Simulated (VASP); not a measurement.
A run of VASP 6.6.1 is set up as follows.

The input INCAR:

```
SYSTEM = Hf6MgO16
PREC = Accurate
ENCUT = 520
EDIFF = 1E-6
ISMEAR = -1
SIGMA = 0.01
LREAL = .FALSE.
LASPH = .TRUE.
NELM = 120
ALGO = Normal
ISIF = 2
LWAVE = .FALSE.
LCHARG = .FALSE.
GGA = PE
NELECT = 162.0
NBANDS = 96
GGA_COMPAT = .FALSE.
```

File KPOINTS:

```
Automatic mesh
0
Gamma
  1 1 1
  0.25 0.25 0.25
```

Contents of POSCAR:

```
Hf6MgO16
1.0
   -0.8929106200      5.2124939800      5.2775973300
    4.2687115500      0.0000000000      5.2725637200
    5.1616221700      5.2124939800     -0.0050336100
Hf Mg O
6 1 16
Direct
    0.4557698423      0.2906184603      0.0047784114
    0.9580645323      0.7746247445      0.5088081451
    0.0123536668      0.7773097794      0.9518061038
    0.1061559276      0.2121728040      0.4833248491
    0.5670430051      0.7521187163      0.9479292961
    0.9869192617      0.2365986429      0.0544104781
    0.5616559244      0.7305974278      0.4760596147
    0.1471611289      0.8336214367      0.6196992291
    0.6638626771      0.3664979913      0.0595804605
    0.1196624130      0.4175830399      0.1174540239
    0.6338767115      0.8737065023      0.6323983240
    0.3309234873      0.6715212867      0.9539249990
    0.9272425941      0.1372830242      0.3791575718
    0.4089785358      0.0760337398      0.3285448100
    0.9235114024      0.5841272234      0.8394208974
    0.3170378842      0.0475412564      0.0138259991
    0.8583767012      0.5143716502      0.5063736520
    0.0610809641      0.1221789435      0.8002205582
    0.6816872982      0.6788491261      0.1921759652
    0.1994518758      0.4872911304      0.4398875676
    0.7121548417      1.0144116013      0.9017975259
    0.5004389681      0.4391595550      0.6889884008
    0.9408019120      0.9018814910      0.1917686046
```

Potentials or basis: VASP PAW PBE potentials, release 64 (Hf_pv, Mg, O).

The run is started by

```bash
$ cat potpaw_PBE.64/Hf_pv/POTCAR potpaw_PBE.64/Mg/POTCAR potpaw_PBE.64/O/POTCAR > POTCAR
$ mpirun -np 1 vasp_std > vasp.out
```

Predict the largest force.

0.218 eV/Å.

Forces on the atoms (eV/Å):
```
Hf   0.163  0.007  0.036
Hf  -0.005 -0.032 -0.098
Hf  -0.086 -0.015  0.072
Hf  -0.093  0.004 -0.013
Hf  -0.006  0.005 -0.116
Hf   0.089  0.051 -0.061
Mg  -0.011  0.014  0.012
O    0.191 -0.051 -0.092
O   -0.184 -0.069  0.074
O   -0.103 -0.035  0.071
O   -0.022  0.167  0.017
O    0.116  0.074 -0.030
O   -0.148 -0.004  0.103
O    0.052 -0.145  0.023
O    0.152  0.001  0.010
O   -0.026  0.047  0.067
O    0.115  0.045  0.011
O    0.055 -0.069  0.036
O   -0.102 -0.149  0.009
O    0.027  0.001 -0.050
O   -0.035 -0.029 -0.057
O   -0.090  0.033  0.001
O   -0.048  0.150 -0.024
```

Caveat: the k points lie up to 0.55 Å⁻¹ apart; the cell carries a net charge on a neutralising background, which shifts energy and pressure.

The PBE single point behind this (23 atoms in its input) took 2.1 min of wall time on one MPI rank of Intel Xeon (Emerald Rapids). The host was shared with other jobs.
